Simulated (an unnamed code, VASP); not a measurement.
# Two plane-wave programs on Lu

Contents of POSCAR:

```
Lu
1.0
    3.5048186286      0.0000000000      0.0000000000
   -1.7524093143      3.0352619680      0.0000000000
    0.0000000000      0.0000000000      5.4696750779
Lu
2
Direct
    0.3333333333      0.6666666667      0.2500000000
    0.6666666667      0.3333333333      0.7500000000
```

Contents of INCAR.step1:

```
ALGO = Normal ; EDIFF = 1E-4
ENCUT = 520 ; GGA = PE
ISMEAR = 1 ; LASPH = T
LCHARG = F ; LREAL = F
LWAVE = T ; NBANDS = 32
NELM = 100 ; PREC = Accurate
SIGMA = 1.0
```

The input INCAR.step2:

```
ALGO = Normal ; EDIFF = 1E-7
ENCUT = 520 ; ISIF = 2
ISMEAR = 1 ; ISTART = 1
LASPH = T ; LCHARG = F
LMIXTAU = T ; LREAL = F
LWAVE = F ; METAGGA = R2SCAN
NBANDS = 32 ; NELM = 100
PREC = Accurate ; SIGMA = 1.0
```

KPOINTS

```
k-points
0
Gamma
  10 10 6
```

Input for the unnamed code:

```yaml
crystal:
  lattice:
    - [3.5048186286, 0.0, 0.0]
    - [-1.7524093143, 3.035261968, 0.0]
    - [0.0, 0.0, 5.4696750779]
  atoms:
    - { symbol: Lu, position: [0.3333333333, 0.6666666667, 0.25] }
    - { symbol: Lu, position: [0.6666666667, 0.3333333333, 0.75] }
hamiltonian:
  xc: r2scan
  pseudopotentials:
    kind: paw
    paw:
      Lu: "pseudopotentials/Lu.paw"
basis:
  ecutwfc: 500
  fft_grid_basis: typed
kpoints:
  mp_grid: { grid: [10, 10, 6], shift: [0, 0, 0] }
magnetization:
  spin_polarized: false
scf:
  occupations: { method: cold, width: 1.0 }
  lower_state_search: "off"
output:
  stress: true
```

Alike in both runs: task single point; functional r2SCAN; k mesh 10 × 10 × 6; no spin polarisation.

|  | VASP | unnamed code |
| --- | --- | --- |
| version | VASP 6.6.1 | unnamed code |
| potentials or method | VASP PAW PBE potentials, release 64 (Lu) | plane waves (500 eV) with PAW, scalar-relativistic |
| plane-wave cutoff (eV) | 520 | 500 |
| occupations | methfessel-paxton of order 1, width 1 eV | cold, width 1 eV |
| valence electrons in the cell | 50 | 50 |

```tsv
	VASP	unnamed code	unnamed code less VASP
pressure (GPa)	0.5	0.5	-0.07
traceless stress, the component that is largest in VASP (GPa)	0.40	0.89	+0.489
```

VASP's potentials were made for PBE, not for r2SCAN.

Spin-orbit coupling is off throughout.

How long it took:

|  | unnamed code | VASP |
| --- | --- | --- |
| wall time | 9.2 s | not given |
| run on | 2 threads | 1 core |
| processor | Arm Neoverse V2 | Intel Xeon 8259CL |
| launch command | `dft run input.yaml --threads 2 --pin off --max-ram 5120MiB --backend cpu --events-out ev --progress --plain --runs-dir out` | `mpirun -np 1 vasp_std > vasp.out` |

Each time is that of a single run on a shared host, so it is rough. A run may also have computed things that aren't shown. The unnamed code was a development build.
